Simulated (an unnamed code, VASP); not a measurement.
**Zr: VASP beside the unnamed code**

```
CELL_PARAMETERS angstrom
3.26112 0.00000 0.00000
-1.63056 2.82421 0.00000
0.00000 0.00000 5.20012
ATOMIC_POSITIONS crystal
Zr 0.33333 0.66667 0.25000
Zr 0.66667 0.33333 0.75000
```

Alike in both runs: task single point; functional RPBE; k mesh 18 × 18 × 10; occupations fermi-dirac, width 0.05 eV; collinear spin.

|  | VASP | unnamed code |
| --- | --- | --- |
| version | VASP 6.6.1 | unnamed code |
| potentials or method | VASP PAW PBE potentials, release 64 (Zr_sv) | plane waves (420 eV) with PAW, scalar-relativistic |
| plane-wave cutoff (eV) | 520 | 420 |
| valence electrons in the cell | 24 | 24 |

The unnamed code gave:

```
pressure (GPa)                                                : 0.1
traceless stress, the component that is largest in VASP (GPa) : 0.09
net moment per atom (μB)                                      : 0.00
```

Problem. What did VASP give for the same quantities?

Solution. Pressure (GPa): 0.0; traceless stress, the component that is largest in VASP (GPa): 0.09; net moment per atom (μB): 0.00.

VASP's potentials were made for PBE, not for RPBE. The unnamed code's warnings: seeded moment not kept.
